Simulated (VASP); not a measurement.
Set up this calculation in VASP 6.6.1, as the native input.

- Task: single point
- Functional: LDA
- Potentials or basis: VASP PAW LDA potentials, release 64 (B, N)
- Cutoff: 600 eV
- k mesh: 15 × 15 × 15
- Occupations: fermi-dirac, width 0.1 eV
- Spin: no spin polarisation
- Dipole correction: no
- Further INCAR settings: ALGO = Normal; EDIFF = 1e-06; NBANDS = 11

The structure of BN (zincblende type) lies in POSCAR:

```
BN
1.0
    0.0000000000      1.7903078712      1.7903078712
    1.7903078712      0.0000000000      1.7903078712
    1.7903078712      1.7903078712      0.0000000000
B N
1 1
Direct
    0.0000000000      0.0000000000      0.0000000000
    0.2500000000      0.2500000000      0.2500000000
```

The input as run:

INCAR

```
SYSTEM = BN
ALGO = Normal ; EDIFF = 1E-6
ENCUT = 600 ; GGA = CA
GGA_COMPAT = .False. ; ISIF = 2
ISMEAR = -1 ; LASPH = .True.
LCHARG = .True. ; LELF = .True.
LREAL = .False. ; LVHAR = .True.
LWAVE = .False. ; NBANDS = 11
NELM = 120 ; PREC = Accurate
SIGMA = 0.1
```

KPOINTS

```
k-points
0
Gamma
  15 15 15
  0 0 0
```

Potentials or basis: VASP PAW LDA potentials, release 64 (B, N).

Launch:

```console
$ cat potpaw_LDA.64/B/POTCAR potpaw_LDA.64/N/POTCAR > POTCAR
$ mpirun -np 1 vasp_std > vasp.out
```

Results of the run:

```yaml
Pressure: 0.7 GPa
Band_gap_on_the_k_mesh: 4.44 eV (least direct gap 8.82 eV)
```

Caveat: an odd mesh through Γ misses points on the zone boundary, where band edges can lie.

Wall time 13 s on 1 thread of Intel Xeon 8259CL, on a shared host, peak memory 0.12 GiB.
